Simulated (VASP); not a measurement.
La3Y2F: single point with PBE

The system is La3Y2F.

```
CELL_PARAMETERS angstrom
3.53288 0.00000 0.00000
0.00000 3.53288 0.00000
0.00000 0.00000 14.51921
ATOMIC_POSITIONS crystal
La 0.00000 0.00000 0.00000
La 0.00000 0.00000 0.62375
La 0.00000 0.00000 0.37625
Y 0.50000 0.50000 0.81311
Y 0.50000 0.50000 0.18689
F 0.50000 0.50000 0.50000
```

The cell was generated, and may not be a known phase.

- Program: VASP 6.6.1
- Task: single point
- Functional: PBE
- Potentials or basis: VASP PAW PBE potentials, release 64 (La, Y_sv, F)
- Cutoff: 520 eV
- k mesh: 6 × 6 × 2
- Occupations: gaussian, width 0.1 eV
- Spin: no spin polarisation
- Dipole correction: no
- Further INCAR settings: ALGO = Normal; EDIFF = 1e-06; NBANDS = 40

```
Pressure               : 0.0 GPa
Largest force          : 0.024 eV/Å
Band gap on the k mesh : zero (bands 31 and 32 overlap by 0.80 eV)
```

Forces on the atoms (eV/Å):
```
La   0.000  0.000  0.000
La   0.000  0.000  0.024
La   0.000  0.000 -0.024
Y    0.000  0.000 -0.022
Y    0.000  0.000  0.022
F    0.000  0.000  0.000
```

Levels at points of the mesh, in eV from the Fermi level:
```csv
k point,band 27,band 28,band 29,band 30,band 31,band 32,band 33,band 34,band 35,band 36
"(0.00, 0.00, 0.00)",-1.85,-1.58,-1.08,-0.85,-0.73,-0.65,0.05,0.36,0.80,1.34
"(0.50, 0.00, 0.00)",-1.18,-0.58,-0.47,0.01,0.10,0.23,0.71,0.74,0.85,0.92
"(0.50, 0.50, 0.00)",-1.21,-0.90,-0.90,-0.77,-0.74,-0.16,-0.16,0.47,0.47,1.14
"(0.00, 0.00, 0.50)",-1.76,-1.48,-0.99,-0.96,-0.92,-0.45,0.21,0.28,0.94,1.20
"(0.50, 0.00, 0.50)",-1.19,-0.57,-0.52,-0.45,0.03,0.43,0.67,0.85,0.86,1.02
"(0.50, 0.50, 0.50)",-1.28,-0.96,-0.91,-0.91,-0.57,-0.10,-0.10,0.36,0.36,1.25
```

Run time: 2.2 min on 1 thread of Intel(R) Xeon(R) 6975P-C (Granite Rapids), with other jobs on the host, peak memory 0.36 GiB.

Caveat: spin-orbit coupling is left out, which moves the levels of the heavy elements.
